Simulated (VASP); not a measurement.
Set up this calculation in VASP 6.6.1, as the native input.

```
Task                   : single point
Functional             : PBE
Potentials or basis    : VASP PAW PBE potentials, release 64 (Sb, Au, Se)
Cutoff                 : 500 eV
k mesh                 : 6 × 6 × 6
Occupations            : fermi-dirac, width 0.0391 eV
Spin                   : no spin polarisation
Dipole correction      : no
Further INCAR settings : ALGO = Normal; EDIFF = 1e-06; NBANDS = 24
```

The structure of Sb2AuSe2 lies in POSCAR:

```
Sb2AuSe2
1.0
    2.0079144038      3.4778097647      0.0000000000
   -2.0079144038      3.4778097647      0.0000000000
    0.0000000000     -2.3185398431      9.6017370000
Sb Au Se
2 1 2
Direct
    0.3979171843      0.3979171843      0.1937515530
    0.5770556900      0.5770556900      0.7311670699
    0.1901480661      0.1901480661      0.5704441984
    0.7991318467      0.7991318467      0.3973955402
    1.0066472128      1.0066472128      1.0199416385
```

The input as run:

INCAR

```
PREC = Accurate
ENCUT = 500
EDIFF = 1E-6
ISMEAR = -1
SIGMA = 0.0391
LREAL = F
LASPH = T
NELM = 120
ALGO = Normal
ISIF = 2
LWAVE = F
LCHARG = F
GGA = PE
NBANDS = 24
GGA_COMPAT = F
```

KPOINTS

```
Automatic mesh
0
Gamma
  6 6 6
```

Potentials or basis: VASP PAW PBE potentials, release 64 (Sb, Au, Se).

Run with:

```sh
$ cat potpaw_PBE.64/Sb/POTCAR potpaw_PBE.64/Au/POTCAR potpaw_PBE.64/Se/POTCAR > POTCAR
$ mpirun -np 1 vasp_std > vasp.out
```

Results of the run:

```
Pressure               : -1.9 GPa
Largest force          : 0.032 eV/Å
Band gap on the k mesh : zero (an odd number of electrons rules out a gap without spin polarisation)
```

Caveat: spin-orbit coupling is left out, which moves the levels of the heavy elements; an odd number of electrons without spin polarisation forces a metal; a magnetic or distorted state may lie lower.

It took 100 s on 1 thread of Intel(R) Xeon(R) Processor (Emerald Rapids), on a shared host, peak memory 0.3 GiB.
